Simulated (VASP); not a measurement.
# WCl5 in VASP: relaxation of the atoms with r2SCAN+D4

Aim: the relaxation of the atoms of WCl5 with r2SCAN+D4.

Program: VASP 6.6.1. These are calculated values, not measurements. Logs are shortened: lines on timing, memory, paths and dates and some standing lists are left out, and cuts for length are marked.

## (1) The cell of the first run

The cell holds a molecule in a box, 6 atoms: a = 14.000 Å, b = 14.000 Å, c = 14.000 Å, α = 90.00°, β = 90.00°, γ = 90.00°.

## (2) Relaxation of the atoms, r2SCAN+D4, collinear spin

POSCAR

```
WCl5
1.0
   14.0000000000      0.0000000000      0.0000000000
    0.0000000000     14.0000000000      0.0000000000
    0.0000000000      0.0000000000     14.0000000000
W Cl
1 5
Direct
    0.5000000000      0.5000000000      0.5000000000
    0.5000000000      0.5000000000      0.6607142900
    0.5000000000      0.5000000000      0.3392857100
    0.6607142900      0.5000000000      0.5000000000
    0.4196428600      0.6391785700      0.5000000000
    0.4196428600      0.3608214300      0.5000000000
```

INCAR.step1

```
SYSTEM = WCl5
PREC     = Accurate       ! precision mode
ENCUT    = 500            ! plane-wave cutoff, eV
ISMEAR   = 0              ! smearing method
SIGMA    = 0.05           ! smearing width, eV
LREAL    = .False.        ! projectors in reciprocal space
LASPH    = .True.         ! aspherical terms in the spheres
NELM     = 200            ! most SCF steps
ISPIN    = 2              ! spin polarisation
MAGMOM   = 1 0 0 0 0 0    ! initial moments
LMAXMIX  = 4              ! l up to which the mixer works
GGA      = PE             ! functional
ALGO     = Normal         ! electronic algorithm
EDIFF    = 1E-5           ! SCF threshold, eV
LWAVE    = .True.         ! write WAVECAR
LCHARG   = .False.        ! write CHGCAR
GGA_COMPAT= .False.      
IBRION   = 2              ! ionic algorithm
EDIFFG   = -0.01          ! ionic threshold
NELMIN   = 4            
NSW      = 100            ! ionic steps
NELMDL   = -8           
NCORE    = 4
```

INCAR.step2

```
SYSTEM = WCl5
PREC     = Accurate       ! precision mode
ENCUT    = 500            ! plane-wave cutoff, eV
EDIFF    = 1E-7           ! SCF threshold, eV
ISMEAR   = 0              ! smearing method
SIGMA    = 0.05           ! smearing width, eV
LREAL    = .False.        ! projectors in reciprocal space
LASPH    = .True.         ! aspherical terms in the spheres
NELM     = 200            ! most SCF steps
ALGO     = Normal         ! electronic algorithm
ISIF     = 2              ! what is computed and relaxed
LWAVE    = .False.        ! write WAVECAR
LCHARG   = .False.        ! write CHGCAR
ISPIN    = 2              ! spin polarisation
MAGMOM   = 1 0 0 0 0 0    ! initial moments
LORBIT   = 11             ! projections on sites
LMAXMIX  = 4              ! l up to which the mixer works
METAGGA  = R2SCAN         ! meta-GGA
LMIXTAU  = .True.       
IVDW     = 13             ! dispersion correction
VDW_S6   = 1.0          
VDW_S8   = 0.6018749    
VDW_A1   = 0.51559235   
VDW_A2   = 5.77342911   
IBRION   = 2              ! ionic algorithm
NSW      = 80             ! ionic steps
EDIFFG   = -0.01          ! ionic threshold
ISTART   = 1            
GGA_COMPAT= .False.      
NELMIN   = 4            
NCORE    = 4
```

KPOINTS

```
regular mesh
0
Gamma
  1 1 1
  0 0 0
```

Potentials or basis: VASP PAW PBE potentials, release 64 (W_sv, Cl).

Run with:

```sh
$ cat potpaw_PBE.64/W_sv/POTCAR potpaw_PBE.64/Cl/POTCAR > POTCAR
$ cp INCAR.step1 INCAR
$ mpirun -np 4 vasp_gam > vasp.out
$ cp INCAR.step2 INCAR
$ mpirun -np 4 vasp_gam > vasp.out
```

OUTCAR:

```text
SYSTEM = WCl5
   PREC = Accurate
   ENCUT = 500
   EDIFF = 1E-7
   ISMEAR = 0
   LREAL = .False.
   LASPH = .True.
   NELM = 200
   ISIF = 2
   ISPIN = 2
   LORBIT = 11
   METAGGA = R2SCAN
   IVDW = 13
   IBRION = 2
   NSW = 80
   EDIFFG = -0.01
   ISTART = 1
   NELMIN = 4

 ion  position               nearest neighbor table
   1  0.500  0.500  0.500-   5 2.25   6 2.25   4 2.25   2 2.25   3 2.25
   2  0.500  0.500  0.661-   1 2.25
   3  0.500  0.500  0.339-   1 2.25
   4  0.661  0.500  0.500-   1 2.25
   5  0.420  0.639  0.500-   1 2.25
   6  0.420  0.361  0.500-   1 2.25

  LATTYP: Found a simple cubic cell.
 ALAT       =    14.0000000000

  Lattice vectors:

 A1 = (  14.0000000000,   0.0000000000,   0.0000000000)
 A2 = (   0.0000000000,  14.0000000000,   0.0000000000)
 A3 = (   0.0000000000,   0.0000000000,  14.0000000000)

Analysis of symmetry for initial positions (statically):
=====================================================================
 Subroutine PRICEL returns:
 Original cell was already a primitive cell.

 Routine SETGRP: Setting up the symmetry group for a
 simple cubic supercell.

 Subroutine GETGRP returns: Found  4 space group operations
 (whereof  4 operations were pure point group operations)
 out of a pool of 48 trial point group operations.

The static configuration has the point symmetry C_2v.

Analysis of symmetry for dynamics (positions and initial velocities):
=====================================================================
 Subroutine PRICEL returns:
 Original cell was already a primitive cell.

 Routine SETGRP: Setting up the symmetry group for a
 simple cubic supercell.

 Subroutine GETGRP returns: Found  4 space group operations
 (whereof  4 operations were pure point group operations)
 out of a pool of 48 trial point group operations.

The dynamic configuration has the point symmetry C_2v.

Analysis of structural, dynamic, and magnetic symmetry:
=====================================================================
 Subroutine PRICEL returns:
 Original cell was already a primitive cell.

 Routine SETGRP: Setting up the symmetry group for a
 simple cubic supercell.

 Subroutine GETGRP returns: Found  4 space group operations
 (whereof  4 operations were pure point group operations)
 out of a pool of 48 trial point group operations.

The overall configuration has the point symmetry C_2v.

 Subroutine INISYM returns: Found  4 space group operations
 (whereof  4 operations are pure point group operations),
 and found     1 'primitive' translations

----------------------------------------------------------------------------------------

                                     Primitive cell

  volume of cell :    2744.0000

  direct lattice vectors                    reciprocal lattice vectors
    14.000000000  0.000000000  0.000000000     0.071428571  0.000000000  0.000000000
     0.000000000 14.000000000  0.000000000     0.000000000  0.071428571  0.000000000
     0.000000000  0.000000000 14.000000000     0.000000000  0.000000000  0.071428571

  length of vectors
    14.000000000 14.000000000 14.000000000     0.071428571  0.071428571  0.071428571

  position of ions in fractional coordinates (direct lattice)
     0.500000000  0.500000000  0.500000000
     0.500000000  0.500000000  0.660714290
     0.500000000  0.500000000  0.339285710
     0.660714290  0.500000000  0.500000000
     0.419642860  0.639178570  0.500000000
     0.419642860  0.360821430  0.500000000

  ion indices of the primitive-cell ions
   primitive index   ion index
                 1           1
                 2           2
                 3           3
                 4           4
                 5           5
                 6           6

----------------------------------------------------------------------------------------

 KPOINTS: regular mesh

Automatic generation of k-mesh.
 Grid dimensions read from file:
 generate k-points for:    1    1    1

 Generating k-lattice:

  Cartesian coordinates                     Fractional coordinates (reciprocal lattice)
     0.071428571  0.000000000  0.000000000     1.000000000  0.000000000  0.000000000
     0.000000000  0.071428571  0.000000000     0.000000000  1.000000000  0.000000000
     0.000000000  0.000000000  0.071428571     0.000000000  0.000000000  1.000000000

  Length of vectors
     0.071428571  0.071428571  0.071428571

  Shift w.r.t. Gamma in fractional coordinates (k-lattice)
     0.000000000  0.000000000  0.000000000

 Subroutine IBZKPT returns following result:
 ===========================================

 Found      1 irreducible k-points:

 Following reciprocal coordinates:
            Coordinates               Weight
  0.000000  0.000000  0.000000      1.000000
   k-points           NKPTS =      1   k-points in BZ     NKDIM =      1   number of bands    NBANDS=     30
   number of dos      NEDOS =    301   number of ions     NIONS =      6
   total plane-waves  NPLWV = ******
   dimension x,y,z NGX =   108 NGY =  108 NGZ =  108
   dimension x,y,z NGXF=   216 NGYF=  216 NGZF=  216
   ions per type =               1   5
   NGX,Y,Z   is equivalent  to a cutoff of  12.82, 12.82, 12.82 a.u.
   NGXF,Y,Z  is equivalent  to a cutoff of  25.65, 25.65, 25.65 a.u.
 SYSTEM =  WCl5
   PREC   = accura    normal or accurate (medium, high low for compatibility)
   ISTART =      1    job   : 0-new  1-cont  2-samecut
   ICHARG =      0    charge: 1-file 2-atom 10-const
   ISPIN  =      2    spin polarized calculation?
   LNONCOLLINEAR =      F non collinear calculations
   LSORBIT =      F    spin-orbit coupling
   LASPH  =      T    aspherical Exc in radial PAW
   ENCUT  =  500.0 eV  36.75 Ry    6.06 a.u.  25.53 25.53 25.53*2*pi/ulx,y,z
   NELM   =    200;   NELMIN=  4; NELMDL=  0     # of ELM steps
   EDIFF  = 0.1E-06   stopping-criterion for ELM
   LREAL  =      F    real-space projection
   EDIFFG = -.1E-01   stopping-criterion for IOM
   NSW    =     80    number of steps for IOM
   IBRION =      2    ionic relax: 0-MD 1-quasi-New 2-CG
   NFREE  =      1    steps in history (QN), initial steepest desc. (CG)
   ISIF   =      2    stress and relaxation
   ISYM   =      2    0-nonsym 1-usesym 2-fastsym
   POTIM  = 0.5000    time-step for ionic-motion
   TEBEG  =    0.0;   TEEND  =   0.0 temperature during run
   PSTRESS=    0.0 pullay stress
   NELECT =      49.0000    total number of electrons
   NUPDOWN=      -1.0000    fix difference up-down
   EMIN   =  10.00;   EMAX   =-10.00  energy-range for DOS
   EFERMI =   0.00;   METHOD = LEGACY
   ISMEAR =     0;   SIGMA  =   0.05  broadening in eV -4-tet -1-fermi 0-gaus
   EFERMI_NEDOS =   21; number of points for ismear=-14 and -15
   IALGO  =     38    algorithm
   IMIX   =      4    mixing-type and parameters
     AMIX     =   0.40;   BMIX     =  1.00
     AMIX_MAG =   1.60;   BMIX_MAG =  1.00
  volume/ion in A,a.u.               =     457.33      3086.24
  Fermi-wavevector in a.u.,A,eV,Ry     =   0.427903  0.808620  2.491242  0.183101
  Thomas-Fermi vector in A             =   1.394847
   LORBIT       =     11    0 simple, 1 ext, 2 COOP (PROOUT), +10 PAW based schemes
   METAGGA = R2SCAN    functional components
   LHFCALC =     F    Hartree Fock is set to
   AEXX    =    0.0000 exact exchange contribution
   IVDW    =    13    specifies the selected vdW correction
   LEPSILON=     F    determine dielectric tensor
   LRPA    =     F    only Hartree local field effects (RPA)
 conjugate gradient relaxation of ions
 spin polarized calculation
 Gauss-broadening in eV      SIGMA  =   0.05
  energy-cutoff  :      500.00
  volume of cell :     2744.00
 maximum number of plane-waves:     34896
 NGX is ok and might be reduce to   108

--------------------------------------- Ionic step        1  -------------------------------------------

 number of electron      49.0000003 magnetization       0.9999999

 Free energy of the ion-electron system (eV)
  ---------------------------------------------------
  ext. energy  EPLUGINS =         0.00000000
  ---------------------------------------------------
  free energy    TOTEN  =       -87.16465366 eV

  energy without entropy =      -87.16465366  energy(sigma->0) =      -87.16465366

------------------------ aborting loop because EDIFF is reached ----------------------------------------

  DFT-D4 for vdW energy calculation

  Edisp (eV):   -0.08580

  FORCE on cell =-STRESS in cart. coord.  units (eV):
  Direction    XX          YY          ZZ          XY          YZ          ZX
  --------------------------------------------------------------------------------------
  -------------------------------------------------------------------------------------
  Total      -0.57718    -0.65886     4.54448     0.00000     0.00000     0.00000
  in kB      -0.33701    -0.38470     2.65345     0.00000     0.00000     0.00000
  external pressure =        0.64 kB  Pullay stress =        0.00 kB
[... 109 lines left out ...]
  FREE ENERGIE OF THE ION-ELECTRON SYSTEM (eV)
  ---------------------------------------------------
  free  energy   TOTEN  =       -87.3140931380 eV

  energy  without entropy=      -87.3140931380  energy(sigma->0) =      -87.31409314

[... ionic steps 4 to 22 ...]

--------------------------------------- Ionic step       23  -------------------------------------------

 number of electron      49.0000003 magnetization       0.9999999

------------------------ aborting loop because EDIFF is reached ----------------------------------------

  DFT-D4 for vdW energy calculation

  Edisp (eV):   -0.08552
[... 77 lines left out ...]
  energy  without entropy=      -87.3275316413  energy(sigma->0) =      -87.32753164

--------------------------------------- Ionic step       25  -------------------------------------------

 number of electron      49.0000003 magnetization       0.9999999

 Free energy of the ion-electron system (eV)
  ---------------------------------------------------
  ext. energy  EPLUGINS =         0.00000000
  ---------------------------------------------------
  free energy    TOTEN  =       -87.24203103 eV

  energy without entropy =      -87.24203103  energy(sigma->0) =      -87.24203103

 E-fermi :  -5.1143     XC(G=0):  -0.6794

 val. band max:       -5.4097067636   @ k =   0.0000   0.0000   0.0000
 cond. band min:      -4.8814374206   @ k =   0.0000   0.0000   0.0000
 fundamental gap:      0.5282693430
 Fermi energy:        -5.1143397375

 spin component 1

 k-point     1 :       0.0000    0.0000    0.0000
  band No.  band energies     occupation
      1     -83.4065      1.00000
      2     -47.1950      1.00000
      3     -46.9891      1.00000
      4     -46.8320      1.00000
      5     -22.3112      1.00000
      6     -21.8531      1.00000
[... 22 lines left out ...]
     29      -1.3610      0.00000
     30       0.0775      0.00000
 Fermi energy:        -5.1143397375

 spin component 2

 k-point     1 :       0.0000    0.0000    0.0000
  band No.  band energies     occupation
      1     -82.9875      1.00000
      2     -46.9825      1.00000
      3     -46.1783      1.00000
      4     -46.0434      1.00000
      5     -22.3192      1.00000
      6     -21.8375      1.00000
[... 59 lines left out ...]
  FREE ENERGIE OF THE ION-ELECTRON SYSTEM (eV)
  ---------------------------------------------------
  free  energy   TOTEN  =       -87.3275465419 eV

  energy  without entropy=      -87.3275465419  energy(sigma->0) =      -87.32754654

 reached required accuracy - stopping structural energy minimisation

 total charge

# of ion       s       p       d       tot
------------------------------------------
    1        2.349   6.324   3.125  11.799
    2        1.613   3.541   0.000   5.154
    3        1.613   3.541   0.000   5.154
    4        1.617   3.537   0.000   5.155
    5        1.616   3.532   0.000   5.148
    6        1.616   3.532   0.000   5.148
--------------------------------------------------
tot         10.423  24.007   3.125  37.556

 magnetization (x)

# of ion       s       p       d       tot
------------------------------------------
    1        0.013   0.005   0.733   0.750
    2        0.001   0.036   0.000   0.037
    3        0.001   0.036   0.000   0.037
    4       -0.000  -0.018   0.000  -0.018
    5        0.000   0.011   0.000   0.012
    6        0.000   0.011   0.000   0.012
--------------------------------------------------
tot          0.016   0.081   0.733   0.830
```

Run time: 69 min. Hardware: 4 MPI ranks of Intel Xeon 6975P-C (Granite Rapids), shared host; peak memory 1.3 GiB.

What came out:

| Item | Value |
| --- | --- |
| Free energy | -87.3275 eV |
| Energy gained by relaxing | 12.8 meV/atom |
| Ionic steps | 25 |
| Largest force after relaxing | 0.007 eV/Å |
| Gap between the frontier levels | 0.53 eV |
| Net moment | 1.00 μB per cell |
| Site moments | W +0.75; Cl +0.04, -0.02, +0.01 (each value once) μB |
| Valence electrons inside the program's atomic spheres | W 11.80; Cl 5.15, 5.16 (each value once) |
| Dispersion energy per atom | -0.014 eV |

Forces on the atoms (eV/Å):
```
W    0.001  0.000  0.000
Cl   0.004  0.000 -0.004
Cl   0.004  0.000  0.004
Cl  -0.004  0.000  0.000
Cl  -0.002  0.007  0.000
Cl  -0.002 -0.007  0.000
```

The path:
```tsv
step	energy change (eV)	largest force (eV/Å)	pressure (GPa)
1	0.0000	1.0369	0.06
2	-0.0634	0.3126	-0.01
3	-0.0636	0.3730	-0.01
4	-0.0685	0.4796	-0.02
5	-0.0707	0.1725	-0.02
6	-0.0729	0.0957	-0.01
7	-0.0737	0.1665	0.00
8	-0.0754	0.0772	0.00
9	-0.0761	0.0354	-0.01
10	-0.0761	0.0289	-0.01
11	-0.0761	0.0687	-0.01
12	-0.0762	0.0273	-0.01
13	-0.0763	0.0190	-0.01
14	-0.0764	0.0320	0.00
15	-0.0763	0.0652	0.00
16	-0.0764	0.0426	0.00
17	-0.0764	0.0414	0.00
18	-0.0766	0.0378	0.00
19	-0.0768	0.0304	0.00
20	-0.0770	0.0404	-0.01
21	-0.0771	0.0285	-0.01
22	-0.0771	0.0340	-0.01
23	-0.0771	0.0176	-0.01
24	-0.0771	0.0122	-0.01
25	-0.0771	0.0072	-0.01
```

Final structure:
```cif
data_structure
_symmetry_space_group_name_H-M 'P 1'
_symmetry_Int_Tables_number 1
_cell_length_a 14.0000
_cell_length_b 14.0000
_cell_length_c 14.0000
_cell_angle_alpha 90.000
_cell_angle_beta 90.000
_cell_angle_gamma 90.000
_cell_volume 2744.00
loop_
_atom_site_label
_atom_site_type_symbol
_atom_site_fract_x
_atom_site_fract_y
_atom_site_fract_z
_atom_site_occupancy
W1 W 0.50280 0.50000 0.50000 1
Cl1 Cl 0.50044 0.50000 0.66506 1
Cl2 Cl 0.50044 0.50000 0.33494 1
Cl3 Cl 0.66196 0.50000 0.50000 1
Cl4 Cl 0.41718 0.63496 0.50000 1
Cl5 Cl 0.41718 0.36504 0.50000 1
```

Levels at points of the mesh, in eV from the valence-band top:
Spin up:
```
           k point  band 21  band 22  band 23  band 24  band 25  band 26  band 27  band 28  band 29  band 30
(0.00, 0.00, 0.00)    -2.63    -2.61    -2.27    -2.24     0.00     0.53     1.35     1.51     4.05     5.49
```
Spin down:
```
           k point  band 21  band 22  band 23  band 24  band 25  band 26  band 27  band 28
(0.00, 0.00, 0.00)    -2.62    -2.45    -2.24    -2.05     0.90     1.61     1.66     1.82
```

Caveat: the PAW data sets were made with another functional, which shifts forces and pressure a little; spin-orbit coupling is left out, which moves the levels of the heavy elements.
